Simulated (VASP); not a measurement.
# MnO (R-3m) in VASP: notebook

The runs below take MnO through single point, with PBE.

All numbers are computed with VASP 6.6.1; they aren't measurements. Logs are shortened: lines on timing, memory, paths and dates and some standing lists are left out, and cuts for length are marked.

**1. The cell of the first run**

The structure is trigonal, space group R-3m (No. 166). Conventional cell: a = 3.149 Å, b = 3.149 Å, c = 7.300 Å, α = 90.00°, β = 90.00°, γ = 120.00°. Mn (site symmetry -3m) has 6 O at 2.19 Å within 2.9 Å. Within 2.9 Å of O (site symmetry -3m) lie 6 Mn at 2.19 Å.

**2. Single point, PBE, collinear spin, antiferromagnetic start (10.45 Å³/atom)**

INCAR

```
ALGO     = Normal         # electronic algorithm
EDIFF    = 1E-6           # SCF threshold, eV
ENCUT    = 520            # plane-wave cutoff, eV
GGA      = PE             # functional
ISIF     = 2              # what is computed and relaxed
ISMEAR   = 0              # smearing method
ISPIN    = 2              # spin polarisation
LASPH    = T              # aspherical terms in the spheres
LCHARG   = F              # write CHGCAR
LMAXMIX  = 4              # l up to which the mixer works
LORBIT   = 11             # projections on sites
LREAL    = F              # projectors in reciprocal space
LWAVE    = F              # write WAVECAR
MAGMOM   = 4.42 -4.42 0 0 # initial moments
NBANDS   = 31             # bands
NELM     = 150            # most SCF steps
PREC     = Accurate       # precision mode
SIGMA    = 0.05           # smearing width, eV
```

KPOINTS

```
k-points
0
Gamma
  8 8 8
```

POSCAR

```
MnO
1.0
   -2.0676769983     -2.0676769983      4.2943327820
   -4.2943327820     -2.0676769983      2.0676769983
   -2.0676769983     -4.2943327820      2.0676769983
Mn O
2 2
Direct
    0.0000000000      0.0000000000      0.0000000000
    0.5000000000      0.5000000000      0.5000000000
    1.2500004055     -0.7499995945     -0.7499995945
    1.7499995945     -0.2500004055     -0.2500004055
```

Potentials or basis: VASP PAW PBE potentials, release 64 (Mn_pv, O).

Command:

```console
$ cat potpaw_PBE.64/Mn_pv/POTCAR potpaw_PBE.64/O/POTCAR > POTCAR
$ mpirun -np 1 vasp_std > vasp.out
```

OUTCAR:

```text
EDIFF = 1E-6
   ENCUT = 520
   GGA = PE
   ISIF = 2
   ISMEAR = 0
   ISPIN = 2
   LASPH = T
   LORBIT = 11
   LREAL = F
   NELM = 150
   PREC = Accurate

 ion  position               nearest neighbor table
   1  0.000  0.000  0.000-   4 2.19   3 2.19   4 2.19   3 2.19   4 2.19   3 2.19   2 3.04   2 3.04
                             2 3.04   2 3.04   2 3.04   2 3.04
   2  0.500  0.500  0.500-   3 2.19   3 2.19   3 2.19   4 2.19   4 2.19   4 2.19   1 3.04   1 3.04
                             1 3.04   1 3.04   1 3.04   1 3.04
   3  0.250  0.250  0.250-   1 2.19   1 2.19   1 2.19   2 2.19   2 2.19   2 2.19
   4  0.750  0.750  0.750-   1 2.19   1 2.19   1 2.19   2 2.19   2 2.19   2 2.19

  LATTYP: Found a trigonal (rhomboedric) cell.
 ALAT       =     5.1953700909
 COS(alpha) =     0.8163152124

  Lattice vectors:

 A1 = (  -2.0676769983,  -2.0676769983,   4.2943327820)
 A2 = (  -4.2943327820,  -2.0676769983,   2.0676769983)
 A3 = (  -2.0676769983,  -4.2943327820,   2.0676769983)

Analysis of symmetry for initial positions (statically):
=====================================================================
 Subroutine PRICEL returns following result:

  LATTYP: Found a trigonal (rhomboedric) cell.
 ALAT       =     3.0375920702
 COS(alpha) =     0.4626623527

  Lattice vectors:

 A1 = (  -2.1471663910,   0.0794893927,   2.1471663910)
 A2 = (  -2.1471663910,  -2.1471663910,  -0.0794893927)
 A3 = (   0.0794893927,  -2.1471663910,   2.1471663910)

   2 primitive cells build up your supercell.

 Routine SETGRP: Setting up the symmetry group for a
 trigonal (rhombohedral) supercell.

 Subroutine GETGRP returns: Found 12 space group operations
 (whereof 12 operations were pure point group operations)
 out of a pool of 12 trial point group operations.

The static configuration has the point symmetry D_3d.

Analysis of symmetry for dynamics (positions and initial velocities):
=====================================================================
 Subroutine PRICEL returns following result:

  LATTYP: Found a trigonal (rhomboedric) cell.
 ALAT       =     3.0375920702
 COS(alpha) =     0.4626623527

  Lattice vectors:

 A1 = (  -2.1471663910,   0.0794893927,   2.1471663910)
 A2 = (  -2.1471663910,  -2.1471663910,  -0.0794893927)
 A3 = (   0.0794893927,  -2.1471663910,   2.1471663910)

   2 primitive cells build up your supercell.

 Routine SETGRP: Setting up the symmetry group for a
 trigonal (rhombohedral) supercell.

 Subroutine GETGRP returns: Found 12 space group operations
 (whereof 12 operations were pure point group operations)
 out of a pool of 12 trial point group operations.

The dynamic configuration has the point symmetry D_3d.

Analysis of structural, dynamic, and magnetic symmetry:
=====================================================================
 Subroutine PRICEL returns following result:

  LATTYP: Found a trigonal (rhomboedric) cell.
 ALAT       =     3.0375920702
 COS(alpha) =     0.4626623527

  Lattice vectors:

 A1 = (  -2.1471663910,   0.0794893927,   2.1471663910)
 A2 = (  -2.1471663910,  -2.1471663910,  -0.0794893927)
 A3 = (   0.0794893927,  -2.1471663910,   2.1471663910)

   2 primitive cells build up your supercell.

 Routine SETGRP: Setting up the symmetry group for a
 trigonal (rhombohedral) supercell.

 Subroutine GETGRP returns: Found 12 space group operations
 (whereof 12 operations were pure point group operations)
 out of a pool of 12 trial point group operations.

The overall configuration has the point symmetry D_3d.

 Subroutine INISYM returns: Found 12 space group operations
 (whereof 12 operations are pure point group operations),
 and found     2 'primitive' translations

----------------------------------------------------------------------------------------

                                     Primitive cell

  volume of cell :      20.8972

  direct lattice vectors                    reciprocal lattice vectors
    -2.147166391  0.079489393  2.147166391    -0.228786910  0.220317081  0.228786910
    -2.147166391 -2.147166391 -0.079489393    -0.228786910 -0.228786910 -0.220317081
     0.079489393 -2.147166391  2.147166391     0.220317081 -0.228786910  0.228786910

  length of vectors
     3.037592070  3.037592070  3.037592070     0.391441588  0.391441588  0.391441588

  position of ions in fractional coordinates (direct lattice)
     0.000000000  0.000000000  0.000000000
     0.500000811  0.500000811  0.500000811

  ion indices of the primitive-cell ions
   primitive index   ion index
                 1           1
                 2           3

----------------------------------------------------------------------------------------

 KPOINTS: k-points

Automatic generation of k-mesh.
 Grid dimensions read from file:
 generate k-points for:    8    8    8

 Generating k-lattice:

  Cartesian coordinates                     Fractional coordinates (reciprocal lattice)
[... 62 lines left out ...]
   IALGO  =     38    algorithm
   IMIX   =      4    mixing-type and parameters
     AMIX     =   0.40;   BMIX     =  1.00
     AMIX_MAG =   1.60;   BMIX_MAG =  1.00
  volume/ion in A,a.u.               =      10.45        70.51
  Fermi-wavevector in a.u.,A,eV,Ry     =   1.585977  2.997062 34.223039  2.515322
  Thomas-Fermi vector in A             =   2.685359
   LORBIT       =     11    0 simple, 1 ext, 2 COOP (PROOUT), +10 PAW based schemes
   GGA     = PE    functional components
   LHFCALC =     F    Hartree Fock is set to
   AEXX    =    0.0000 exact exchange contribution
   IVDW    =     0    specifies the selected vdW correction
   LEPSILON=     F    determine dielectric tensor
   LRPA    =     F    only Hartree local field effects (RPA)
 spin polarized calculation
 Gauss-broadening in eV      SIGMA  =   0.05
  energy-cutoff  :      520.00
  volume of cell :       41.79
 maximum number of plane-waves:      1141
   NGX = 19   NGY = 19   NGZ = 19

 number of electron      37.9999985 magnetization       0.0000000

 Free energy of the ion-electron system (eV)
  ---------------------------------------------------
  ext. energy  EPLUGINS =         0.00000000
  ---------------------------------------------------
  free energy    TOTEN  =       -33.09229752 eV

  energy without entropy =      -33.09229752  energy(sigma->0) =      -33.09229752

 E-fermi :   7.8102     XC(G=0): -12.1370

 val. band max:        7.5227576910   @ k =   0.5000   0.5000   0.5000
 cond. band min:       8.5147207778   @ k =   0.0000   0.0000   0.0000
 fundamental gap:      0.9919630869
 Fermi energy:         7.8101878623

 spin component 1

 k-point     1 :       0.0000    0.0000    0.0000
  band No.  band energies     occupation
      1     -42.2700      1.00000
      2     -42.1944      1.00000
      3     -42.1944      1.00000
      4     -37.6255      1.00000
      5     -37.5622      1.00000
      6     -37.5622      1.00000
[... 23 lines left out ...]
     30      22.5818      0.00000
     31      25.1818      0.00000
[... 751 lines left out ...]
      1     -42.2659      1.00000
      2     -42.2186      1.00000
      3     -42.2003      1.00000
      4     -37.6206      1.00000
      5     -37.5936      1.00000
      6     -37.5697      1.00000
[... 23 lines left out ...]
     30      21.6412      0.00000
     31      21.8774      0.00000

 [... further k-points ...]

 spin component 2

 k-point     1 :       0.0000    0.0000    0.0000
  band No.  band energies     occupation
      1     -42.2695      1.00000
      2     -42.1940      1.00000
      3     -42.1940      1.00000
      4     -37.6260      1.00000
      5     -37.5627      1.00000
      6     -37.5627      1.00000
[... 23 lines left out ...]
     30      22.5818      0.00000
     31      25.1818      0.00000
[... 751 lines left out ...]
      1     -42.2655      1.00000
      2     -42.2181      1.00000
      3     -42.1999      1.00000
      4     -37.6210      1.00000
      5     -37.5941      1.00000
      6     -37.5701      1.00000
[... 23 lines left out ...]
     30      21.6414      0.00000
     31      21.8774      0.00000

 [... further k-points ...]

------------------------ aborting loop because EDIFF is reached ----------------------------------------

  FORCE on cell =-STRESS in cart. coord.  units (eV):
  Direction    XX          YY          ZZ          XY          YZ          ZX
  --------------------------------------------------------------------------------------
  -------------------------------------------------------------------------------------
  Total        1.7682184      1.7682184      1.7682184     -0.0013418      0.0013418      0.0013418
  in kB       67.7842634     67.7842634     67.7842634     -0.0514380      0.0514380      0.0514380
  external PRESSURE =      67.7842634 kB  Pullay stress =       0.0000000 kB

 VOLUME and BASIS-vectors are now :
 -----------------------------------------------------------------------------
  energy-cutoff  :      520.00
  volume of cell :       41.79
      direct lattice vectors                 reciprocal lattice vectors
    -2.067676998 -2.067676998  4.294332782     0.110158541  0.110158541  0.338945451
    -4.294332782 -2.067676998  2.067676998    -0.338945451  0.110158541 -0.110158541
    -2.067676998 -4.294332782  2.067676998     0.110158541 -0.338945451 -0.110158541

 POSITION                                       TOTAL-FORCE (eV/Angst)
 -----------------------------------------------------------------------------------
      0.00000      0.00000      0.00000        -0.000000     -0.000000      0.000000
     -4.21484     -4.21484      4.21484        -0.000000     -0.000000      0.000000
     -2.10743     -2.10743      2.10743         0.000000     -0.000000      0.000000
     -6.32226     -6.32226      6.32226        -0.000000      0.000000     -0.000000
 -----------------------------------------------------------------------------------
    total drift:                                0.000000      0.000000     -0.000000

  FREE ENERGIE OF THE ION-ELECTRON SYSTEM (eV)
  ---------------------------------------------------
  free  energy   TOTEN  =       -33.0922975214 eV

  energy  without entropy=      -33.0922975214  energy(sigma->0) =      -33.09229752

 total charge

# of ion       s       p       d       tot
------------------------------------------
    1        0.209   6.192   5.004  11.406
    2        0.209   6.192   5.004  11.406
    3        1.562   3.438   0.000   5.000
    4        1.562   3.438   0.000   5.000
--------------------------------------------------
tot          3.543  19.260  10.009  32.813

 magnetization (x)

# of ion       s       p       d       tot
------------------------------------------
    1        0.017   0.018   4.253   4.287
    2       -0.017  -0.018  -4.253  -4.287
    3        0.000   0.000   0.000   0.000
    4        0.000   0.000   0.000   0.000
--------------------------------------------------
tot          0.000   0.000   0.000   0.000
```

Run time: 3.1 min. Hardware: 1 thread of AMD EPYC 9R45 (Zen 5), shared host; peak memory 0.31 GiB.

Results:

- Free energy: -33.0923 eV
- Pressure: 6.8 GPa
- Band gap on the k mesh: 0.99 eV
- Net moment: 0.00 μB per cell
- Site moments: Mn +4.29, -4.29; O +0.00 μB
- Valence electrons inside the program's atomic spheres: Mn 11.41; O 5.00

Levels at points of the mesh, in eV from the valence-band top:
Spin up:
```
           k point  band 15  band 16  band 17  band 18  band 19  band 20  band 21  band 22  band 23  band 24
(0.00, 0.00, 0.00)    -2.26    -2.26    -1.89    -0.77    -0.77     0.99     2.04     2.04     2.19     3.63
(0.50, 0.00, 0.00)    -2.34    -1.58    -1.38    -0.23    -0.10     1.17     2.65     2.75     3.32     3.43
(0.50, 0.50, 0.00)    -2.94    -1.59    -1.44    -0.39    -0.22     1.63     2.72     2.78     3.71     3.73
(0.50, 0.50, 0.50)    -2.18    -2.18    -1.91     0.00     0.00     1.55     1.89     1.89     3.25     3.25
```
Spin down:
```tsv
k point	band 17	band 18	band 19	band 20	band 21	band 22
(0.00, 0.00, 0.00)	-1.89	-0.77	-0.77	0.99	2.04	2.04
(0.50, 0.00, 0.00)	-1.38	-0.23	-0.10	1.17	2.65	2.75
(0.50, 0.50, 0.00)	-1.44	-0.39	-0.22	1.63	2.72	2.78
(0.50, 0.50, 0.50)	-1.91	0.00	0.00	1.55	1.89	1.89
```

Caveat: the cell stands under pressure.

**3. Single point, PBE, collinear spin, antiferromagnetic start (10.67 Å³/atom)**

This run uses another cell than the first one, of 10.67 Å³/atom.

INCAR

```
  PREC = Accurate
  ENCUT = 520
  EDIFF = 1E-6
  ISMEAR = 0
  SIGMA = 0.05
  LREAL = F
  LASPH = T
  NELM = 150
  ALGO = Normal
  ISIF = 2
  LWAVE = F
  LCHARG = F
  ISPIN = 2
  MAGMOM = 4.45 -4.45 0 0
  LORBIT = 11
  LMAXMIX = 4
  GGA = PE
  NBANDS = 31
```

KPOINTS

```
regular mesh
0
Gamma
  8 8 8
```

POSCAR

```
MnO
1.0
   -2.0915063331     -2.0915063331      4.3301763713
   -4.3301763713     -2.0915063331      2.0915063331
   -2.0915063331     -4.3301763713      2.0915063331
Mn O
2 2
Direct
    0.0000000000      0.0000000000      0.0000000000
    0.5000000000      0.5000000000      0.5000000000
    1.2500003379     -0.7499996621     -0.7499996621
    1.7499996621     -0.2500003379     -0.2500003379
```

Potentials or basis: VASP PAW PBE potentials, release 64 (Mn_pv, O).

Command:

```console
$ cat potpaw_PBE.64/Mn_pv/POTCAR potpaw_PBE.64/O/POTCAR > POTCAR
$ mpirun -np 1 vasp_std > vasp.out
```

Wall time 2.8 min (1 thread of AMD EPYC 9R45 (Zen 5), shared host); peak memory 0.32 GiB.

The run converged. Its results:

```yaml
Free_energy: -33.1207 eV
Pressure: 3.3 GPa
Band_gap_on_the_k_mesh: 0.94 eV
Net_moment: 0.00 μB per cell
Site_moments: Mn +4.30, -4.30; O +0.00 μB
Valence_electrons_inside_the_program's_atomic_spheres: Mn 11.38; O 4.99
```

Levels at points of the mesh, in eV from the valence-band top:
Spin up:
| k point | band 16 | band 17 | band 18 | band 19 | band 20 | band 21 | band 22 | band 23 |
| --- | --- | --- | --- | --- | --- | --- | --- | --- |
| (0.00, 0.00, 0.00) | -2.20 | -1.86 | -0.73 | -0.73 | 0.94 | 2.10 | 2.10 | 2.23 |
| (0.50, 0.00, 0.00) | -1.56 | -1.35 | -0.24 | -0.10 | 1.25 | 2.70 | 2.80 | 3.32 |
| (0.50, 0.50, 0.00) | -1.56 | -1.41 | -0.37 | -0.22 | 1.67 | 2.76 | 2.82 | 3.70 |
| (0.50, 0.50, 0.50) | -2.13 | -1.87 | 0.00 | 0.00 | 1.63 | 1.96 | 1.96 | 3.26 |
Spin down:
```tsv
k point	band 16	band 17	band 18	band 19	band 20	band 21	band 22	band 23
(0.00, 0.00, 0.00)	-2.20	-1.85	-0.73	-0.73	0.94	2.10	2.10	2.23
(0.50, 0.00, 0.00)	-1.56	-1.35	-0.24	-0.10	1.25	2.70	2.79	3.32
(0.50, 0.50, 0.00)	-1.56	-1.41	-0.37	-0.22	1.67	2.76	2.82	3.70
(0.50, 0.50, 0.50)	-2.13	-1.87	0.00	0.00	1.63	1.96	1.96	3.26
```

Caveat: the cell stands under pressure. A k mesh can miss the band edges.

**4. Single point, PBE, collinear spin, antiferromagnetic start**

This run uses another cell than the first one, of 10.88 Å³/atom.

INCAR

```
ALGO = Normal
EDIFF = 1E-6
ENCUT = 520
GGA = PE
ISIF = 2
ISMEAR = 0
ISPIN = 2
LASPH = True
LCHARG = False
LMAXMIX = 4
LORBIT = 11
LREAL = False
LWAVE = False
MAGMOM = 4.45 -4.45 0 0
NBANDS = 31
NELM = 150
PREC = Accurate
SIGMA = 0.05
```

KPOINTS

```
k-points
0
Gamma
  8 8 8
```

POSCAR

```
MnO
1.0
   -2.1150402830     -2.1150402830      4.3655656908
   -4.3655656908     -2.1150402830      2.1150402830
   -2.1150402830     -4.3655656908      2.1150402830
Mn O
2 2
Direct
    0.0000000000      0.0000000000      0.0000000000
    0.5000000000      0.5000000000      0.5000000000
    1.2500000019     -0.7499999981     -0.7499999981
    1.7499999981     -0.2500000019     -0.2500000019
```

Command:

```console
$ cat potpaw_PBE.64/Mn_pv/POTCAR potpaw_PBE.64/O/POTCAR > POTCAR
$ mpirun -np 1 vasp_std > vasp.out
```

Wall time 2.7 min (1 thread of AMD EPYC 9R45 (Zen 5), shared host); peak memory 0.32 GiB.

It converged, with:

- Free energy: -33.1314 eV
- Pressure: 0.2 GPa
- Band gap on the k mesh: 0.88 eV
- Net moment: 0.00 μB per cell
- Site moments: Mn +4.32, -4.32; O +0.00 μB
- Valence electrons inside the program's atomic spheres: Mn 11.36; O 4.98

Levels at points of the mesh, in eV from the valence-band top:
Spin up:
| k point | band 17 | band 18 | band 19 | band 20 | band 21 | band 22 |
| --- | --- | --- | --- | --- | --- | --- |
| (0.00, 0.00, 0.00) | -1.82 | -0.70 | -0.70 | 0.88 | 2.15 | 2.15 |
| (0.50, 0.00, 0.00) | -1.32 | -0.25 | -0.10 | 1.32 | 2.74 | 2.84 |
| (0.50, 0.50, 0.00) | -1.38 | -0.36 | -0.22 | 1.71 | 2.80 | 2.86 |
| (0.50, 0.50, 0.50) | -1.83 | 0.00 | 0.00 | 1.69 | 2.03 | 2.03 |
Spin down:
```
           k point  band 15  band 16  band 17  band 18  band 19  band 20  band 21  band 22  band 23  band 24
(0.00, 0.00, 0.00)    -2.15    -2.15    -1.82    -0.70    -0.70     0.88     2.15     2.15     2.26     3.61
(0.50, 0.00, 0.00)    -2.24    -1.53    -1.32    -0.25    -0.10     1.32     2.74     2.84     3.32     3.45
(0.50, 0.50, 0.00)    -2.76    -1.54    -1.38    -0.36    -0.22     1.71     2.80     2.86     3.70     3.72
(0.50, 0.50, 0.50)    -2.08    -2.08    -1.83     0.00     0.00     1.69     2.03     2.03     3.27     3.27
```

**5. The runs side by side**

| cell | gap on the mesh (eV) | pressure (GPa) | moment (μB) |
| --- | --- | --- | --- |
| a = 5.195 Å, angles 35.3°, 4 atoms | 0.99 | 6.8 | 0.00 |
| a = 5.244 Å, angles 35.1°, 4 atoms | 0.94 | 3.3 | 0.00 |
| a = 5.292 Å, angles 35.0°, 4 atoms | 0.88 | 0.2 | 0.00 |

Alike in all rows: task single point; level PBE; potentials or basis VASP PAW PBE potentials, release 64 (Mn_pv, O); spin collinear, antiferromagnetic start; k mesh 8 × 8 × 8; cutoff (eV) 520; smearing gaussian 0.05 eV.

Caveats: the cell stands under pressure (at least some runs).

Absolute energies hang on the potentials; compare differences alone.
